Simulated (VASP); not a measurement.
# MoS2 in VASP: single point with HSE06

Aim: the single point of MoS2 with HSE06.

Program: VASP 6.6.1. These are calculated values, not measurements. Logs are shortened: lines on timing, memory, paths and dates and some standing lists are left out, and cuts for length are marked.

### 1 The cell of the first run

The cell holds a sheet with vacuum, 3 atoms: a = 3.172 Å, b = 3.172 Å, c = 19.111 Å, α = 90.00°, β = 90.00°, γ = 120.00°.

### 2 Single point, HSE06

Contents of POSCAR:

```
MoS2
1.0
    3.1724515316      0.0000000000      0.0000000000
   -1.5862257658      2.7474236186      0.0000000000
    0.0000000000      0.0000000000     19.1113825100
S Mo
2 1
Direct
    0.6666666667      0.3333333333      0.4185987066
    0.6666666667      0.3333333333      0.5814012934
    0.3333333333      0.6666666667      0.5000000000
```

Contents of INCAR.step1:

```
ALGO     = Normal         # electronic algorithm
DIPOL    = 0.5 0.5 0.500
EDIFF    = 1E-5           # SCF threshold, eV
ENCUT    = 400            # plane-wave cutoff, eV
GGA      = PE             # functional
GGA_COMPAT= F            
IDIPOL   = 3            
ISIF     = 2              # what is computed and relaxed
ISMEAR   = 0              # smearing method
LASPH    = T              # aspherical terms in the spheres
LCHARG   = F              # write CHGCAR
LDIPOL   = T            
LREAL    = F              # projectors in reciprocal space
LWAVE    = T              # write WAVECAR
NBANDS   = 20             # bands
NELM     = 120            # most SCF steps
NELMDL   = -8           
PREC     = Accurate       # precision mode
SIGMA    = 0.03           # smearing width, eV
```

Contents of INCAR.step2:

```
ALGO     = Normal         # electronic algorithm
DIPOL    = 0.5 0.5 0.500
EDIFF    = 1E-6           # SCF threshold, eV
ENCUT    = 400            # plane-wave cutoff, eV
GGA      = PE             # functional
GGA_COMPAT= F            
HFSCREEN = 0.2079         # screening, 1/A
IDIPOL   = 3            
ISIF     = 2              # what is computed and relaxed
ISMEAR   = 0              # smearing method
ISTART   = 1            
LASPH    = T              # aspherical terms in the spheres
LCHARG   = F              # write CHGCAR
LDIPOL   = T            
LHFCALC  = T              # exact exchange
LREAL    = F              # projectors in reciprocal space
LWAVE    = F              # write WAVECAR
NBANDS   = 20             # bands
NELM     = 120            # most SCF steps
PREC     = Accurate       # precision mode
PRECFOCK = Normal       
SIGMA    = 0.03           # smearing width, eV
```

Contents of KPOINTS:

```
k-points
0
Gamma
  6 6 1
```

Potentials or basis: VASP PAW PBE potentials, release 64 (S, Mo_sv).

Started as:

```sh
cat potpaw_PBE.64/S/POTCAR potpaw_PBE.64/Mo_sv/POTCAR > POTCAR
cp INCAR.step1 INCAR
mpirun -np 1 vasp_std > vasp.out
cp INCAR.step2 INCAR
mpirun -np 1 vasp_std > vasp.out
```

OUTCAR:

```text
EDIFF = 1E-6
   ENCUT = 400
   GGA = PE
   HFSCREEN = 0.2079
   ISIF = 2
   ISMEAR = 0
   ISTART = 1
   LASPH = T
   LHFCALC = T
   LREAL = F
   NELM = 120
   PREC = Accurate
   PRECFOCK = Normal

 ion  position               nearest neighbor table
   1  0.667  0.333  0.419-   3 2.40   3 2.40   3 2.40
   2  0.667  0.333  0.581-   3 2.40   3 2.40   3 2.40
   3  0.333  0.667  0.500-   1 2.40   2 2.40   1 2.40   2 2.40   1 2.40   2 2.40

  LATTYP: Found a hexagonal cell.
 ALAT       =     3.1724515316
 C/A-ratio  =     6.0241684765

  Lattice vectors:

 A1 = (   3.1724515316,   0.0000000000,   0.0000000000)
 A2 = (  -1.5862257658,   2.7474236186,   0.0000000000)
 A3 = (   0.0000000000,   0.0000000000,  19.1113825100)

Analysis of symmetry for initial positions (statically):
=====================================================================
 Subroutine PRICEL returns:
 Original cell was already a primitive cell.

 Routine SETGRP: Setting up the symmetry group for a
 hexagonal supercell.

 Subroutine GETGRP returns: Found 12 space group operations
 (whereof 12 operations were pure point group operations)
 out of a pool of 24 trial point group operations.

The static configuration has the point symmetry D_3h.

Analysis of symmetry for dynamics (positions and initial velocities):
=====================================================================
 Subroutine PRICEL returns:
 Original cell was already a primitive cell.

 Routine SETGRP: Setting up the symmetry group for a
 hexagonal supercell.

 Subroutine GETGRP returns: Found 12 space group operations
 (whereof 12 operations were pure point group operations)
 out of a pool of 24 trial point group operations.

The dynamic configuration has the point symmetry D_3h.

 Subroutine INISYM returns: Found 12 space group operations
 (whereof 12 operations are pure point group operations),
 and found     1 'primitive' translations

----------------------------------------------------------------------------------------

                                     Primitive cell

  volume of cell :     166.5761

  direct lattice vectors                    reciprocal lattice vectors
     3.172451532  0.000000000  0.000000000     0.315213642  0.181988681  0.000000000
    -1.586225766  2.747423619  0.000000000     0.000000000  0.363977362  0.000000000
     0.000000000  0.000000000 19.111382510     0.000000000  0.000000000  0.052324838

  length of vectors
     3.172451532  3.172451532 19.111382510     0.363977362  0.363977362  0.052324838

  position of ions in fractional coordinates (direct lattice)
     0.666666667  0.333333333  0.418598707
     0.666666667  0.333333333  0.581401293
     0.333333333  0.666666667  0.500000000

  ion indices of the primitive-cell ions
   primitive index   ion index
                 1           1
                 2           2
                 3           3

----------------------------------------------------------------------------------------

 KPOINTS: k-points

Automatic generation of k-mesh.
 Grid dimensions read from file:
 generate k-points for:    6    6    1

 Generating k-lattice:

  Cartesian coordinates                     Fractional coordinates (reciprocal lattice)
     0.052535607  0.030331447  0.000000000     0.166666667  0.000000000  0.000000000
     0.000000000  0.060662894  0.000000000     0.000000000  0.166666667  0.000000000
     0.000000000  0.000000000  0.052324838     0.000000000  0.000000000  1.000000000

  Length of vectors
     0.060662894  0.060662894  0.052324838

  Shift w.r.t. Gamma in fractional coordinates (k-lattice)
     0.000000000  0.000000000  0.000000000

 Subroutine IBZKPT returns following result:
 ===========================================

 Found      7 irreducible k-points:

 Following reciprocal coordinates:
            Coordinates               Weight
  0.000000  0.000000  0.000000      1.000000
  0.166667  0.000000  0.000000      6.000000
  0.333333  0.000000  0.000000      6.000000
  0.500000 -0.000000  0.000000      3.000000
  0.166667  0.166667  0.000000      6.000000
  0.333333  0.166667  0.000000     12.000000
  0.333333  0.333333  0.000000      2.000000
   k-points           NKPTS =      7   k-points in BZ     NKDIM =     36   number of bands    NBANDS=     20
   number of dos      NEDOS =    301   number of ions     NIONS =      3
   total plane-waves  NPLWV =  72576
   dimension x,y,z NGX =    24 NGY =   24 NGZ =  126
   dimension x,y,z NGXF=    48 NGYF=   48 NGZF=  252
   ions per type =               2   1
   NGX,Y,Z   is equivalent  to a cutoff of  12.58, 12.58, 10.96 a.u.
   NGXF,Y,Z  is equivalent  to a cutoff of  25.15, 25.15, 21.92 a.u.
 SYSTEM =  unknown system
   PREC   = accura    normal or accurate (medium, high low for compatibility)
   ISTART =      1    job   : 0-new  1-cont  2-samecut
   ICHARG =      0    charge: 1-file 2-atom 10-const
   ISPIN  =      1    spin polarized calculation?
   LNONCOLLINEAR =      F non collinear calculations
   LSORBIT =      F    spin-orbit coupling
   LASPH  =      T    aspherical Exc in radial PAW
   ENCUT  =  400.0 eV  29.40 Ry    5.42 a.u.   5.17  5.17 31.17*2*pi/ulx,y,z
   NELM   =    120;   NELMIN=  2; NELMDL=  0     # of ELM steps
   EDIFF  = 0.1E-05   stopping-criterion for ELM
   LREAL  =      F    real-space projection
   EDIFFG = 0.1E-04   stopping-criterion for IOM
   NSW    =      0    number of steps for IOM
   IBRION =     -1    ionic relax: 0-MD 1-quasi-New 2-CG
   NFREE  =      0    steps in history (QN), initial steepest desc. (CG)
   ISIF   =      2    stress and relaxation
   ISYM   =      3    0-nonsym 1-usesym 2-fastsym
   POTIM  = 0.5000    time-step for ionic-motion
   TEBEG  =    0.0;   TEEND  =   0.0 temperature during run
   PSTRESS=    0.0 pullay stress
   NELECT =      26.0000    total number of electrons
   NUPDOWN=      -1.0000    fix difference up-down
   EMIN   =  10.00;   EMAX   =-10.00  energy-range for DOS
   EFERMI =   0.00;   METHOD = LEGACY
   ISMEAR =     0;   SIGMA  =   0.03  broadening in eV -4-tet -1-fermi 0-gaus
   EFERMI_NEDOS =   21; number of points for ismear=-14 and -15
   IALGO  =     38    algorithm
   IMIX   =      1    mixing-type and parameters
     AMIX     =   0.40;   BMIX     =  1.00
     AMIX_MAG =   1.60;   BMIX_MAG =  1.00
  volume/ion in A,a.u.               =      55.53       374.70
  Fermi-wavevector in a.u.,A,eV,Ry     =   0.881445  1.665689 10.570974  0.776945
  Thomas-Fermi vector in A             =   2.001942
   LORBIT       =      0    0 simple, 1 ext, 2 COOP (PROOUT), +10 PAW based schemes
   GGA     = PE    functional components
   LHFCALC =     T    Hartree Fock is set to
   PRECFOCK=normal    Normal, Fast or Accurate (Low or Medium for compatibility)
   ENCUT4O =  -1.0   cutoff for four orbital integrals eV
   NKREDX  =     1    reduce k-point grid by
   NKREDY  =     1    reduce k-point grid by
   NKREDZ  =     1    reduce k-point grid by
   AEXX    =    0.2500 exact exchange contribution
   HFSCREEN=    0.2079 screening length (either q_TF or 0.3 A-1)
   HFSCREENC=   0.2079 screening length for correlation (either q_TF or 0.3 A-1)
   ENCUTFOCK=  -1.0 apply spherical cutoff to Coloumb kernel
   IVDW    =     0    specifies the selected vdW correction
   LEPSILON=     F    determine dielectric tensor
   LRPA    =     F    only Hartree local field effects (RPA)
 non-spin polarized calculation
 Gauss-broadening in eV      SIGMA  =   0.03
  energy-cutoff  :      400.00
  volume of cell :      166.58
 maximum number of plane-waves:      3035
 NGX is ok and might be reduce to    24

 dipolmoment           0.000000      0.000000      0.000000 electrons x Angstroem

 number of electron      26.0000000 magnetization

 dipolmoment           0.000000      0.000000     -0.000000 electrons x Angstroem

 Free energy of the ion-electron system (eV)
  ---------------------------------------------------
  ext. energy  EPLUGINS =         0.00000000
  ---------------------------------------------------
  free energy    TOTEN  =       -26.16839682 eV

  energy without entropy =      -26.16839682  energy(sigma->0) =      -26.16839682

 E-fermi :  -1.9712     XC(G=0):  -3.2974

 val. band max:       -2.2359228896   @ k =   0.3333   0.3333   0.0000
 cond. band min:      -0.0694929358   @ k =   0.3333   0.3333   0.0000
 fundamental gap:      2.1664299539
 Fermi energy:        -1.9711687437

 k-point     1 :       0.0000    0.0000    0.0000
  band No.  band energies     occupation
      1     -67.1074      2.00000
      2     -39.8411      2.00000
      3     -39.5853      2.00000
      4     -39.5853      2.00000
      5     -17.9792      2.00000
      6     -16.5024      2.00000
[... 12 lines left out ...]
     19       3.9951      0.00000
     20       4.6703      0.00000

 k-point     2 :       0.1667    0.0000    0.0000
  band No.  band energies     occupation
      1     -67.0957      2.00000
      2     -39.8178      2.00000
      3     -39.7047      2.00000
      4     -39.6124      2.00000
      5     -17.5358      2.00000
      6     -16.3265      2.00000
[... 12 lines left out ...]
     19       4.5403      0.00000
     20       5.3248      0.00000

 k-point     3 :       0.3333    0.0000    0.0000
  band No.  band energies     occupation
      1     -67.0721      2.00000
      2     -39.9381      2.00000
      3     -39.7708      2.00000
      4     -39.6667      2.00000
      5     -16.5076      2.00000
      6     -15.9255      2.00000
[... 12 lines left out ...]
     19       5.9233      0.00000
     20       6.6431      0.00000

 k-point     4 :       0.5000   -0.0000    0.0000
  band No.  band energies     occupation
      1     -67.0603      2.00000
      2     -40.0519      2.00000
      3     -39.7470      2.00000
      4     -39.6937      2.00000
      5     -15.8743      2.00000
      6     -15.6912      2.00000
[... 12 lines left out ...]
     19       6.6050      0.00000
     20       7.0067      0.00000

 k-point     5 :       0.1667    0.1667    0.0000
  band No.  band energies     occupation
      1     -67.0780      2.00000
      2     -39.8583      2.00000
      3     -39.7827      2.00000
      4     -39.6757      2.00000
      5     -16.7907      2.00000
      6     -16.0295      2.00000
[... 12 lines left out ...]
     19       5.5613      0.00000
     20       6.3615      0.00000

 k-point     6 :       0.3333    0.1667    0.0000
  band No.  band energies     occupation
      1     -67.0603      2.00000
      2     -39.9928      2.00000
      3     -39.7546      2.00000
      4     -39.7473      2.00000
      5     -15.8964      2.00000
      6     -15.6719      2.00000
[... 12 lines left out ...]
     19       7.2036      0.00000
     20       7.2282      0.00000

 k-point     7 :       0.3333    0.3333    0.0000
  band No.  band energies     occupation
      1     -67.0544      2.00000
      2     -39.9273      2.00000
      3     -39.8917      2.00000
      4     -39.7355      2.00000
      5     -15.5707      2.00000
      6     -15.5138      2.00000
[... 12 lines left out ...]
     19       6.3532      0.00000
     20       8.2890      0.00000

------------------------ aborting loop because EDIFF is reached ----------------------------------------

 vacuum level on the upper side and lower side of the slab       (xc-potential included)        -0.002        -0.002

  FORCE on cell =-STRESS in cart. coord.  units (eV):
  Direction    XX          YY          ZZ          XY          YZ          ZX
  --------------------------------------------------------------------------------------
  -------------------------------------------------------------------------------------
  Total       -1.1558350     -1.1558350     -1.1651089      0.0000000     -0.0000000     -0.0000000
  in kB      -11.1171558    -11.1171558    -11.2063551      0.0000000     -0.0000000     -0.0000000
  external PRESSURE =     -11.1468889 kB  Pullay stress =       0.0000000 kB

 VOLUME and BASIS-vectors are now :
 -----------------------------------------------------------------------------
  energy-cutoff  :      400.00
  volume of cell :      166.58
      direct lattice vectors                 reciprocal lattice vectors
     3.172451532  0.000000000  0.000000000     0.315213642  0.181988681  0.000000000
    -1.586225766  2.747423619  0.000000000     0.000000000  0.363977362  0.000000000
     0.000000000  0.000000000 19.111382510     0.000000000  0.000000000  0.052324838

 POSITION                                       TOTAL-FORCE (eV/Angst)
 -----------------------------------------------------------------------------------
      1.58623      0.91581      8.00000        -0.000000     -0.000000      0.334993
      1.58623      0.91581     11.11138        -0.000000      0.000000     -0.334993
     -0.00000      1.83162      9.55569         0.000000     -0.000000      0.000000
 -----------------------------------------------------------------------------------
    total drift:                               -0.000000      0.000000      0.000000

  FREE ENERGIE OF THE ION-ELECTRON SYSTEM (eV)
  ---------------------------------------------------
  free  energy   TOTEN  =       -26.1683968162 eV

  energy  without entropy=      -26.1683968162  energy(sigma->0) =      -26.16839682

 vacuum level on the upper side and lower side of the slab         4.101         4.101
```

Run time: 25 min. Hardware: 1 thread of Oxide Virtual Turin-like, shared host; peak memory 0.33 GiB.

What came out:

```
Free energy            : -26.1684 eV
Largest force          : 0.335 eV/Å
Band gap on the k mesh : 2.17 eV
```

Forces in eV/Å, atoms in the order of the input:
```
S    0.000  0.000  0.335
S    0.000  0.000 -0.335
Mo   0.000  0.000  0.000
```

Caveat: the PAW data sets were made with another functional, which shifts forces and pressure a little.
